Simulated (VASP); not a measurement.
# Sb (Pm-3m) in VASP: single point with r2SCAN

Aim: the single point of Sb with r2SCAN.

Everything below comes from runs of VASP 6.6.1. Logs are shortened: lines on timing, memory, paths and dates and some standing lists are left out, and cuts for length are marked.

## 1. The cell of the first run

It takes space group Pm-3m (No. 221, cubic). The conventional cell has a = 3.083 Å, b = 3.083 Å, c = 3.083 Å, α = 90.00°, β = 90.00°, γ = 90.00°. Within 4.1 Å of Sb (site symmetry m-3m) lie 6 Sb at 3.08 Å.

This isn't the form of Sb at room conditions, which is rhombohedral.

## 2. Single point, r2SCAN

Contents of POSCAR:

```
Sb
1.0
    3.0828068647      0.0000000000      0.0000000000
    0.0000000000      3.0828068647      0.0000000000
    0.0000000000      0.0000000000      3.0828068647
Sb
1
Direct
    0.0000000000      0.0000000000      0.0000000000
```

Contents of INCAR.step1:

```
PREC     = Accurate       # precision mode
ENCUT    = 550            # plane-wave cutoff, eV
ISMEAR   = -1             # smearing method
SIGMA    = 0.1            # smearing width, eV
LREAL    = F              # projectors in reciprocal space
LASPH    = T              # aspherical terms in the spheres
NELM     = 120            # most SCF steps
NBANDS   = 8              # bands
GGA      = PE             # functional
ALGO     = Normal         # electronic algorithm
EDIFF    = 1E-5           # SCF threshold, eV
LWAVE    = T              # write WAVECAR
LCHARG   = F              # write CHGCAR
GGA_COMPAT= F
```

Contents of INCAR.step2:

```
PREC     = Accurate       # precision mode
ENCUT    = 550            # plane-wave cutoff, eV
EDIFF    = 1E-6           # SCF threshold, eV
ISMEAR   = -1             # smearing method
SIGMA    = 0.1            # smearing width, eV
LREAL    = F              # projectors in reciprocal space
LASPH    = T              # aspherical terms in the spheres
NELM     = 120            # most SCF steps
ALGO     = Normal         # electronic algorithm
ISIF     = 2              # what is computed and relaxed
LWAVE    = F              # write WAVECAR
LCHARG   = T              # write CHGCAR
METAGGA  = R2SCAN         # meta-GGA
LMIXTAU  = T            
LELF     = T              # ELF
LVHAR    = T            
NBANDS   = 8              # bands
ISTART   = 1            
GGA_COMPAT= F
```

Contents of KPOINTS:

```
Automatic mesh
0
Gamma
  5 5 5
```

Potentials or basis: VASP PAW PBE potentials, release 64 (Sb).

Command:

```console
$ cat potpaw_PBE.64/Sb/POTCAR > POTCAR
$ cp INCAR.step1 INCAR
$ mpirun -np 1 vasp_std > vasp.out
$ cp INCAR.step2 INCAR
$ mpirun -np 1 vasp_std > vasp.out
```

OUTCAR:

```text
PREC = Accurate
   ENCUT = 550
   EDIFF = 1E-6
   ISMEAR = -1
   LREAL = F
   LASPH = T
   NELM = 120
   ISIF = 2
   METAGGA = R2SCAN
   ISTART = 1

 ion  position               nearest neighbor table
   1  0.000  0.000  0.000-

  LATTYP: Found a simple cubic cell.
 ALAT       =     3.0828068647

  Lattice vectors:

 A1 = (   3.0828068647,   0.0000000000,   0.0000000000)
 A2 = (   0.0000000000,   3.0828068647,   0.0000000000)
 A3 = (   0.0000000000,   0.0000000000,   3.0828068647)

Analysis of symmetry for initial positions (statically):
=====================================================================
 Subroutine PRICEL returns:
 Original cell was already a primitive cell.

 Routine SETGRP: Setting up the symmetry group for a
 simple cubic supercell.

 Subroutine GETGRP returns: Found 48 space group operations
 (whereof 48 operations were pure point group operations)
 out of a pool of 48 trial point group operations.

The static configuration has the point symmetry O_h .

Analysis of symmetry for dynamics (positions and initial velocities):
=====================================================================
 Subroutine PRICEL returns:
 Original cell was already a primitive cell.

 Routine SETGRP: Setting up the symmetry group for a
 simple cubic supercell.

 Subroutine GETGRP returns: Found 48 space group operations
 (whereof 48 operations were pure point group operations)
 out of a pool of 48 trial point group operations.

The dynamic configuration has the point symmetry O_h .

 Subroutine INISYM returns: Found 48 space group operations
 (whereof 48 operations are pure point group operations),
 and found     1 'primitive' translations

----------------------------------------------------------------------------------------

                                     Primitive cell

  volume of cell :      29.2981

  direct lattice vectors                    reciprocal lattice vectors
     3.082806865  0.000000000  0.000000000     0.324379711  0.000000000  0.000000000
     0.000000000  3.082806865  0.000000000     0.000000000  0.324379711  0.000000000
     0.000000000  0.000000000  3.082806865     0.000000000  0.000000000  0.324379711

  length of vectors
     3.082806865  3.082806865  3.082806865     0.324379711  0.324379711  0.324379711

  position of ions in fractional coordinates (direct lattice)
     0.000000000  0.000000000  0.000000000
[... 60 lines left out ...]
   NELM   =    120;   NELMIN=  2; NELMDL=  0     # of ELM steps
   EDIFF  = 0.1E-05   stopping-criterion for ELM
   LREAL  =      F    real-space projection
   EDIFFG = 0.1E-04   stopping-criterion for IOM
   NSW    =      0    number of steps for IOM
   IBRION =     -1    ionic relax: 0-MD 1-quasi-New 2-CG
   NFREE  =      0    steps in history (QN), initial steepest desc. (CG)
   ISIF   =      2    stress and relaxation
   ISYM   =      2    0-nonsym 1-usesym 2-fastsym
   POTIM  = 0.5000    time-step for ionic-motion
   TEBEG  =    0.0;   TEEND  =   0.0 temperature during run
   PSTRESS=    0.0 pullay stress
   NELECT =       5.0000    total number of electrons
   NUPDOWN=      -1.0000    fix difference up-down
   EMIN   =  10.00;   EMAX   =-10.00  energy-range for DOS
   EFERMI =   0.00;   METHOD = LEGACY
   ISMEAR =    -1;   SIGMA  =   0.10  broadening in eV -4-tet -1-fermi 0-gaus
   EFERMI_NEDOS =   21; number of points for ismear=-14 and -15
   IALGO  =     38    algorithm
   IMIX   =      4    mixing-type and parameters
     AMIX     =   0.40;   BMIX     =  1.00
     AMIX_MAG =   1.60;   BMIX_MAG =  1.00
  volume/ion in A,a.u.               =      29.30       197.71
  Fermi-wavevector in a.u.,A,eV,Ry     =   0.908068  1.716000 11.219201  0.824588
  Thomas-Fermi vector in A             =   2.031951
   LORBIT       =      0    0 simple, 1 ext, 2 COOP (PROOUT), +10 PAW based schemes
   METAGGA = R2SCAN    functional components
   LHFCALC =     F    Hartree Fock is set to
   AEXX    =    0.0000 exact exchange contribution
   IVDW    =     0    specifies the selected vdW correction
   LEPSILON=     F    determine dielectric tensor
   LRPA    =     F    only Hartree local field effects (RPA)
 non-spin polarized calculation
  energy-cutoff  :      550.00
  volume of cell :       29.30
 maximum number of plane-waves:       877
 NGX is ok and might be reduce to    24

 number of electron       4.9999999 magnetization

 Free energy of the ion-electron system (eV)
  ---------------------------------------------------
  ext. energy  EPLUGINS =         0.00000000
  ---------------------------------------------------
  free energy    TOTEN  =       -25.54888649 eV

  energy without entropy =      -25.52113013  energy(sigma->0) =      -25.53500831

 E-fermi :   7.4009     XC(G=0): -10.1954

 val. band max:        7.3225082150   @ k =   0.2000   0.2000   0.2000
 cond. band min:       8.2680877162   @ k =   0.2000   0.2000   0.2000
 fundamental gap:      0.9455795013
 Fermi energy:         7.4009094168

 k-point     1 :       0.0000    0.0000    0.0000
  band No.  band energies     occupation
      1      -5.8377      2.00000
      2      10.7727      0.00000
      3      10.7727      0.00000
      4      10.7727      0.00000
      5      14.5489      0.00000
      6      14.5489      0.00000
      7      16.5547      0.00000
      8      25.8355      0.00000
[... 89 lines left out ...]
 k-point    10 :       0.4000    0.4000    0.4000
  band No.  band energies     occupation
      1       0.9515      2.00000
      2       5.5620      2.00000
      3       5.5620      2.00000
      4       6.5602      1.99955
      5      12.6062      0.00000
      6      13.2806      0.00000
      7      13.2806      0.00000
      8      17.3147      0.00000

------------------------ aborting loop because EDIFF is reached ----------------------------------------

  FORCE on cell =-STRESS in cart. coord.  units (eV):
  Direction    XX          YY          ZZ          XY          YZ          ZX
  --------------------------------------------------------------------------------------
  -------------------------------------------------------------------------------------
  Total        0.1008968      0.1008968      0.1008968     -0.0000000     -0.0000000     -0.0000000
  in kB        5.5175837      5.5175837      5.5175837     -0.0000000     -0.0000000     -0.0000000
  external PRESSURE =       5.5175837 kB  Pullay stress =       0.0000000 kB

 VOLUME and BASIS-vectors are now :
 -----------------------------------------------------------------------------
  energy-cutoff  :      550.00
  volume of cell :       29.30
      direct lattice vectors                 reciprocal lattice vectors
     3.082806865  0.000000000  0.000000000     0.324379711  0.000000000  0.000000000
     0.000000000  3.082806865  0.000000000     0.000000000  0.324379711  0.000000000
     0.000000000  0.000000000  3.082806865     0.000000000  0.000000000  0.324379711

 POSITION                                       TOTAL-FORCE (eV/Angst)
 -----------------------------------------------------------------------------------
      0.00000      0.00000      0.00000         0.000000      0.000000      0.000000
 -----------------------------------------------------------------------------------
    total drift:                               -0.000000      0.000000     -0.000000

  FREE ENERGIE OF THE ION-ELECTRON SYSTEM (eV)
  ---------------------------------------------------
  free  energy   TOTEN  =       -25.5488864911 eV

  energy  without entropy=      -25.5211301268  energy(sigma->0) =      -25.53500831
```

OSZICAR.step1:

```text
N       E                     dE             d eps       ncg     rms          rms(c)
DAV:   1     0.649497021505E+01    0.64950E+01   -0.19241E+03   160   0.455E+02
DAV:   2    -0.388052139580E+01   -0.10375E+02   -0.95930E+01   248   0.524E+01
DAV:   3    -0.400156348255E+01   -0.12104E+00   -0.12072E+00   176   0.700E+00
DAV:   4    -0.400218233363E+01   -0.61885E-03   -0.61884E-03   264   0.621E-01
DAV:   5    -0.400218315671E+01   -0.82308E-06   -0.82349E-06   184   0.154E-02    0.198E+00
DAV:   6    -0.400437022415E+01   -0.21871E-02   -0.67456E-04   200   0.183E-01    0.118E+00
DAV:   7    -0.400593444447E+01   -0.15642E-02   -0.17409E-03   168   0.285E-01    0.726E-02
DAV:   8    -0.400598799381E+01   -0.53549E-04   -0.65711E-05   208   0.561E-02    0.572E-03
DAV:   9    -0.400599081268E+01   -0.28189E-05   -0.26368E-06   208   0.102E-02
   1 F= -.40059908E+01 E0= -.39928770E+01  d E =-.262277E-01
```

It took 11 s on 1 thread of Intel Xeon 8481C, shared host; peak memory 0.14 GiB.

Results:

| Item | Value |
| --- | --- |
| Free energy | -25.5489 eV |
| Pressure | 0.6 GPa |
| Band gap on the k mesh | zero (an odd number of electrons rules out a gap without spin polarisation) |

Caveat: the k points lie up to 0.41 Å⁻¹ apart, too coarse for converged energies and pressures of a metal; the PAW data sets were made with another functional, which shifts forces and pressure a little; spin-orbit coupling is left out, which moves the levels of the heavy elements; an odd number of electrons without spin polarisation forces a metal; a magnetic or distorted state may lie lower.

The gap in the log of VASP goes by the Fermi energy; the results here count the filled bands.